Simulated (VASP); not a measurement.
Write the native input for VASP 6.6.1 that does the following.

- Task: relaxation of cell and atoms
- Functional: PBE
- Potentials or basis: VASP PAW PBE potentials, release 64 (H, Mo_sv)
- Cutoff: 600 eV
- k mesh: 12 × 12 × 12
- Occupations: gaussian, width 0.1 eV
- Spin: no spin polarisation
- Dipole correction: no
- Further INCAR settings: ALGO = Normal; EDIFF = 1e-06; IBRION = 2; EDIFFG = -0.01; NSW = 100; ISIF = 3

The structure of Mo2H3 lies in POSCAR:

```
Mo2H3
1.0
    3.4664818468      0.0000000000      0.0000000000
    0.0000000000      3.4664818468      0.0000000000
    0.0000000000      0.0000000000      3.4664818468
H Mo
3 2
Direct
    0.5000000000      0.0000000000      0.0000000000
    0.0000000000      0.5000000000      0.0000000000
    0.0000000000      0.0000000000      0.5000000000
    0.5000000000      0.5000000000      0.5000000000
    0.0000000000      0.0000000000      0.0000000000
```

The cell was generated, and may not be a known phase.

The input as run:

INCAR

```
ALGO = Normal
EDIFF = 1E-6
EDIFFG = -0.01
ENCUT = 600
GGA = PE
IBRION = 2
ISIF = 3
ISMEAR = 0
LASPH = True
LCHARG = False
LREAL = False
LWAVE = False
NELM = 100
NSW = 100
PREC = Accurate
SIGMA = 0.1
```

KPOINTS

```
k-points
0
Gamma
  12 12 12
```

Potentials or basis: VASP PAW PBE potentials, release 64 (H, Mo_sv).

Run with:

```sh
$ cat potpaw_PBE.64/H/POTCAR potpaw_PBE.64/Mo_sv/POTCAR > POTCAR
$ mpirun -np 1 vasp_std > vasp.out
```

Results of the run:

The pressure after relaxing is 0.1 GPa. The band gap on the k mesh is zero (an odd number of electrons rules out a gap without spin polarisation).

Caveat: the relaxation stopped at its first step, so nothing moved; an odd number of electrons without spin polarisation forces a metal; a magnetic or distorted state may lie lower.

Run time: 26 s on 1 thread of Intel Xeon 8481C (shared host), peak memory 0.21 GiB.
